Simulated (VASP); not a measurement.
# Pt in VASP: a series of runs

Runs on Pt. Level: r2SCAN. Tasks: relaxation of the atoms.

All numbers are computed with VASP 6.6.1; they aren't measurements. Logs are shortened: lines on timing, memory, paths and dates and some standing lists are left out, and cuts for length are marked.

### Step 1. The cell of the first run

The cell holds a slab with vacuum, 4 atoms: a = 2.786 Å, b = 2.786 Å, c = 23.825 Å, α = 90.00°, β = 90.00°, γ = 120.00°.

### Step 2. Relaxation of the atoms, r2SCAN

POSCAR

```
Pt
1.0
    2.7861346168      0.0000000000      0.0000000000
   -1.3930673084      2.4128633565      0.0000000000
    0.0000000000      0.0000000000     23.8246081658
Pt
4
Selective dynamics
Direct
    0.6666666667      0.3333333333      0.3567739684  F F F
    0.3333333333      0.6666666667      0.4522579895  F F F
    0.0000000000      0.0000000000      0.5477420105  T T T
    0.6666666667      0.3333333333      0.6432260316  T T T
```

INCAR.step1

```
  PREC = Accurate
  ENCUT = 520
  ISMEAR = 0
  SIGMA = 0.1
  LREAL = False
  LASPH = True
  NELM = 80
  LDIPOL = True
  IDIPOL = 3
  DIPOL = 0.5 0.5 0.500
  GGA = PE
  ALGO = Normal
  EDIFF = 1E-4
  LWAVE = True
  LCHARG = False
```

INCAR.step2

```
  PREC = Accurate
  ENCUT = 520
  EDIFF = 1E-7
  ISMEAR = 0
  SIGMA = 0.1
  LREAL = False
  LASPH = True
  NELM = 80
  ALGO = Normal
  ISIF = 2
  LWAVE = False
  LCHARG = False
  LDIPOL = True
  IDIPOL = 3
  DIPOL = 0.5 0.5 0.500
  METAGGA = R2SCAN
  LMIXTAU = True
  IBRION = 2
  NSW = 90
  EDIFFG = -0.03
  ISTART = 1
```

KPOINTS

```
Automatic mesh
0
Gamma
  12 12 1
```

Potentials or basis: VASP PAW PBE potentials, release 64 (Pt).

On the command line:

```
> cat potpaw_PBE.64/Pt/POTCAR > POTCAR
> cp INCAR.step1 INCAR
> mpirun -np 1 vasp_std > vasp.out
> cp INCAR.step2 INCAR
> mpirun -np 1 vasp_std > vasp.out
```

OUTCAR:

```text
PREC = Accurate
   ENCUT = 520
   EDIFF = 1E-7
   ISMEAR = 0
   LREAL = False
   LASPH = True
   NELM = 80
   ISIF = 2
   METAGGA = R2SCAN
   IBRION = 2
   NSW = 90
   EDIFFG = -0.03
   ISTART = 1

 ion  position               nearest neighbor table
   1  0.667  0.333  0.357-   2 2.79   2 2.79   2 2.79
   2  0.333  0.667  0.452-   3 2.79   3 2.79   3 2.79   1 2.79   1 2.79   1 2.79
   3  0.000  0.000  0.548-   2 2.79   2 2.79   2 2.79   4 2.79   4 2.79   4 2.79
   4  0.667  0.333  0.643-   3 2.79   3 2.79   3 2.79

  LATTYP: Found a hexagonal cell.
 ALAT       =     2.7861346168
 C/A-ratio  =     8.5511331800

  Lattice vectors:

 A1 = (   2.7861346168,   0.0000000000,   0.0000000000)
 A2 = (  -1.3930673084,   2.4128633565,   0.0000000000)
 A3 = (   0.0000000000,   0.0000000000,  23.8246081658)

Analysis of symmetry for initial positions (statically):
=====================================================================
 Subroutine PRICEL returns:
 Original cell was already a primitive cell.

 Routine SETGRP: Setting up the symmetry group for a
 hexagonal supercell.

 Subroutine GETGRP returns: Found 12 space group operations
 (whereof  6 operations were pure point group operations)
 out of a pool of 24 trial point group operations.

The static configuration has the point symmetry C_3v.
 The point group associated with its full space group is D_3d.

Analysis of symmetry for dynamics (positions and initial velocities):
=====================================================================
 Subroutine PRICEL returns:
 Original cell was already a primitive cell.

 Routine SETGRP: Setting up the symmetry group for a
 hexagonal supercell.

 Subroutine GETGRP returns: Found 12 space group operations
 (whereof  6 operations were pure point group operations)
 out of a pool of 24 trial point group operations.

The dynamic configuration has the point symmetry C_3v.
 The point group associated with its full space group is D_3d.

Analysis of constrained symmetry for selective dynamics:
=====================================================================
 Subroutine PRICEL returns:
 Original cell was already a primitive cell.

 Routine SETGRP: Setting up the symmetry group for a
[... 144 lines left out ...]
--------------------------------------- Ionic step        1  -------------------------------------------

 number of electron      39.9999998 magnetization

 Free energy of the ion-electron system (eV)
  ---------------------------------------------------
  ext. energy  EPLUGINS =         0.00000000
  ---------------------------------------------------
  free energy    TOTEN  =      -204.66488245 eV

  energy without entropy =     -204.63597718  energy(sigma->0) =     -204.65042982

------------------------ aborting loop because EDIFF is reached ----------------------------------------

  FORCE on cell =-STRESS in cart. coord.  units (eV):
  Direction    XX          YY          ZZ          XY          YZ          ZX
  --------------------------------------------------------------------------------------
  -------------------------------------------------------------------------------------
  Total       -4.5806792     -4.5806792      0.0535644      0.0000000      0.0000000      0.0000000
  in kB      -45.8226154    -45.8226154      0.5358291      0.0000000      0.0000000      0.0000000
  external PRESSURE =     -30.3698005 kB  Pullay stress =       0.0000000 kB
[... 103 lines left out ...]
 number of electron      39.9999999 magnetization

------------------------ aborting loop because EDIFF is reached ----------------------------------------

 vacuum level on the upper side and lower side of the slab       (xc-potential included)         0.005         0.002

  FORCE on cell =-STRESS in cart. coord.  units (eV):
  Direction    XX          YY          ZZ          XY          YZ          ZX
  --------------------------------------------------------------------------------------
  -------------------------------------------------------------------------------------
  Total       -4.5860114     -4.5860114     -0.0243402      0.0000000      0.0000000     -0.0000000
  in kB      -45.8759549    -45.8759549     -0.2434864      0.0000000      0.0000000     -0.0000000
  external PRESSURE =     -30.6651321 kB  Pullay stress =       0.0000000 kB
[... 19 lines left out ...]
  FREE ENERGIE OF THE ION-ELECTRON SYSTEM (eV)
  ---------------------------------------------------
  free  energy   TOTEN  =      -204.6666444924 eV

  energy  without entropy=     -204.6375523192  energy(sigma->0) =     -204.65209841

 dipolmoment           0.000000      0.000000     -0.000011 electrons x Angstroem

--------------------------------------- Ionic step        5  -------------------------------------------

 number of electron      39.9999999 magnetization

 dipolmoment           0.000000      0.000000      0.000194 electrons x Angstroem

 Free energy of the ion-electron system (eV)
  ---------------------------------------------------
  ext. energy  EPLUGINS =         0.00000000
  ---------------------------------------------------
  free energy    TOTEN  =      -204.66684385 eV

  energy without entropy =     -204.63771819  energy(sigma->0) =     -204.65228102

 E-fermi :   0.4753     XC(G=0):  -6.2200

 val. band max:        0.4694369066   @ k =   0.0833   0.0000   0.0000
 cond. band min:       0.4978247930   @ k =   0.1667   0.0000   0.0000
 fundamental gap:      0.0283878863
 Fermi energy:         0.4753423872

 k-point     1 :       0.0000    0.0000    0.0000
  band No.  band energies     occupation
      1      -9.2571      2.00000
      2      -7.8658      2.00000
      3      -6.7488      2.00000
      4      -6.7109      2.00000
      5      -3.3781      2.00000
      6      -3.2737      2.00000
[... 502 lines left out ...]
     23       5.6868      0.00000
     24       6.4920      0.00000

------------------------ aborting loop because EDIFF is reached ----------------------------------------

 vacuum level on the upper side and lower side of the slab       (xc-potential included)        -0.005        -0.013

  FORCE on cell =-STRESS in cart. coord.  units (eV):
  Direction    XX          YY          ZZ          XY          YZ          ZX
  --------------------------------------------------------------------------------------
  -------------------------------------------------------------------------------------
  Total       -4.5363416     -4.5363416      0.0537141     -0.0000000      0.0000000      0.0000000
  in kB      -45.3790854    -45.3790854      0.5373269     -0.0000000      0.0000000      0.0000000
  external PRESSURE =     -30.0736146 kB  Pullay stress =       0.0000000 kB
[... 19 lines left out ...]
  FREE ENERGIE OF THE ION-ELECTRON SYSTEM (eV)
  ---------------------------------------------------
  free  energy   TOTEN  =      -204.6668438475 eV

  energy  without entropy=     -204.6377181865  energy(sigma->0) =     -204.65228102

 reached required accuracy - stopping structural energy minimisation

 vacuum level on the upper side and lower side of the slab         6.240         6.230
```

OUTCAR.step1:

```text
PREC = Accurate
   ENCUT = 520
   ISMEAR = 0
   LREAL = False
   LASPH = True
   NELM = 80
   GGA = PE
   EDIFF = 1E-4

 ion  position               nearest neighbor table
[... 754 lines left out ...]
      1.39307      0.80429     15.32461         0.000000      0.000000      0.283469
 -----------------------------------------------------------------------------------
    total drift:                               -0.000000      0.000000      0.005814

  FREE ENERGIE OF THE ION-ELECTRON SYSTEM (eV)
  ---------------------------------------------------
  free  energy   TOTEN  =       -23.2312844949 eV

  energy  without entropy=      -23.2010235905  energy(sigma->0) =      -23.21615404

 vacuum level on the upper side and lower side of the slab         6.345         6.348
```

OSZICAR.step1:

```text
N       E                     dE             d eps       ncg     rms          rms(c)
DAV:   1     0.267525081286E+03    0.26753E+03   -0.18091E+04   920   0.142E+03
DAV:   2    -0.106970774766E+02   -0.27822E+03   -0.26795E+03  1192   0.280E+02
DAV:   3    -0.243476068605E+02   -0.13651E+02   -0.12998E+02  1176   0.583E+01
DAV:   4    -0.247479591839E+02   -0.40035E+00   -0.39687E+00  1112   0.104E+01
DAV:   5    -0.247591118561E+02   -0.11153E-01   -0.11149E-01  1272   0.163E+00    0.214E+01
DAV:   6    -0.237098559331E+02    0.10493E+01   -0.73218E+00  1080   0.181E+01    0.146E+01
DAV:   7    -0.290994364567E+02   -0.53896E+01   -0.44066E+01  1040   0.486E+01    0.206E+01
DAV:   8    -0.234123217021E+02    0.56871E+01   -0.13872E+01  1120   0.284E+01    0.458E+00
DAV:   9    -0.242004799761E+02   -0.78816E+00   -0.10074E+01  1104   0.201E+01    0.105E+01
DAV:  10    -0.234363878856E+02    0.76409E+00   -0.11116E+01  1192   0.153E+01    0.521E+00
DAV:  11    -0.232474455382E+02    0.18894E+00   -0.26146E+00  1136   0.741E+00    0.139E+00
DAV:  12    -0.232379396447E+02    0.95059E-02   -0.64826E-02  1128   0.166E+00    0.900E-01
DAV:  13    -0.232351210503E+02    0.28186E-02   -0.92528E-03  1232   0.536E-01    0.685E-01
DAV:  14    -0.232334152549E+02    0.17058E-02   -0.24393E-02  1152   0.110E+00    0.551E-01
DAV:  15    -0.232317133794E+02    0.17019E-02   -0.66823E-03  1120   0.535E-01    0.230E-01
DAV:  16    -0.232313773860E+02    0.33599E-03   -0.28077E-03   872   0.298E-01    0.141E-01
DAV:  17    -0.232312844949E+02    0.92891E-04   -0.34516E-04   600   0.129E-01
   1 F= -.23231284E+02 E0= -.23216154E+02  d E =-.302609E-01
```

It took 26 min on 1 thread of AMD EPYC 9R45 (Zen 5), shared host; peak memory 0.34 GiB.

What came out:

```yaml
Free_energy: -204.6668 eV
Energy_gained_by_relaxing: 0.5 meV/atom
Ionic_steps: 5
```

Step by step:
```csv
step,energy change (eV),largest force on free atoms (eV/Å),pressure (GPa)
1,0.0000,0.2263,-3.04
2,-0.0017,0.0514,-3.08
3,-0.0017,0.0375,-3.09
4,-0.0018,0.0332,-3.07
5,-0.0020,0.0196,-3.01
```

Final structure:
```cif
data_structure
_symmetry_space_group_name_H-M 'P 1'
_symmetry_Int_Tables_number 1
_cell_length_a 2.7861
_cell_length_b 2.7861
_cell_length_c 23.8246
_cell_angle_alpha 90.000
_cell_angle_beta 90.000
_cell_angle_gamma 120.000
_cell_volume 160.16
loop_
_atom_site_label
_atom_site_type_symbol
_atom_site_fract_x
_atom_site_fract_y
_atom_site_fract_z
_atom_site_occupancy
Pt1 Pt 0.66667 0.33333 0.35677 1
Pt2 Pt 0.33333 0.66667 0.45226 1
Pt3 Pt 0.00000 0.00000 0.54701 1
Pt4 Pt 0.66667 0.33333 0.64315 1
```

Levels at points of the mesh, in eV from the Fermi level:
| k point | band 18 | band 19 | band 20 | band 21 | band 22 | band 23 |
| --- | --- | --- | --- | --- | --- | --- |
| (0.00, 0.00, 0.00) | -1.28 | -1.28 | -0.51 | -0.51 | -0.28 | -0.02 |
| (0.50, 0.00, 0.00) | 0.29 | 0.59 | 0.63 | 1.13 | 2.58 | 2.93 |

Caveat: the highest band is partly filled, so the run has too few bands; the PAW data sets were made with another functional, which shifts forces and pressure a little; spin-orbit coupling is left out, which moves the levels of the heavy elements.

### Step 3. Relaxation of the atoms, r2SCAN

POSCAR is that of step 2.

INCAR.step1 is that of step 2.

INCAR.step2 is that of step 2.

KPOINTS is that of step 2.

Potentials or basis: VASP PAW PBE potentials, release 64 (Pt).

On the command line:

```
> cat potpaw_PBE.64/Pt/POTCAR > POTCAR
> cp INCAR.step1 INCAR
> mpirun -np 1 vasp_std > vasp.out
> cp INCAR.step2 INCAR
> mpirun -np 1 vasp_std > vasp.out
```

It took 29 min on 1 thread of AMD EPYC 9R45 (Zen 5), shared host; peak memory 0.35 GiB.

The run converged. Its results:

```
Free energy               : -204.6668 eV
Energy gained by relaxing : 0.5 meV/atom
Ionic steps               : 5
```

Step by step:
```
step  energy change (eV)  largest force on free atoms (eV/Å)  pressure (GPa)
   1              0.0000                              0.2263           -3.04
   2             -0.0017                              0.0514           -3.08
   3             -0.0017                              0.0375           -3.09
   4             -0.0018                              0.0332           -3.07
   5             -0.0020                              0.0196           -3.01
```

Final structure:
```yaml
crystal:
  lattice:
    - [2.78613, 0.00000, 0.00000]
    - [-1.39307, 2.41286, 0.00000]
    - [0.00000, 0.00000, 23.82461]
  atoms:
    - { symbol: Pt, position: [0.66667, 0.33333, 0.35677] }
    - { symbol: Pt, position: [0.33333, 0.66667, 0.45226] }
    - { symbol: Pt, position: [0.00000, 0.00000, 0.54701] }
    - { symbol: Pt, position: [0.66667, 0.33333, 0.64315] }
```

Levels at points of the mesh, in eV from the Fermi level:
| k point | band 16 | band 17 | band 18 | band 19 | band 20 | band 21 | band 22 | band 23 | band 24 |
| --- | --- | --- | --- | --- | --- | --- | --- | --- | --- |
| (0.00, 0.00, 0.00) | -1.67 | -1.67 | -1.28 | -1.28 | -0.51 | -0.51 | -0.28 | -0.02 | -0.02 |
| (0.50, 0.00, 0.00) | -0.17 | 0.08 | 0.29 | 0.59 | 0.63 | 1.13 | 2.58 | 2.93 | 3.25 |

Caveat: the highest band is partly filled, so the run has too few bands; the PAW data sets were made with another functional, which shifts forces and pressure a little; spin-orbit coupling is left out, which moves the levels of the heavy elements.
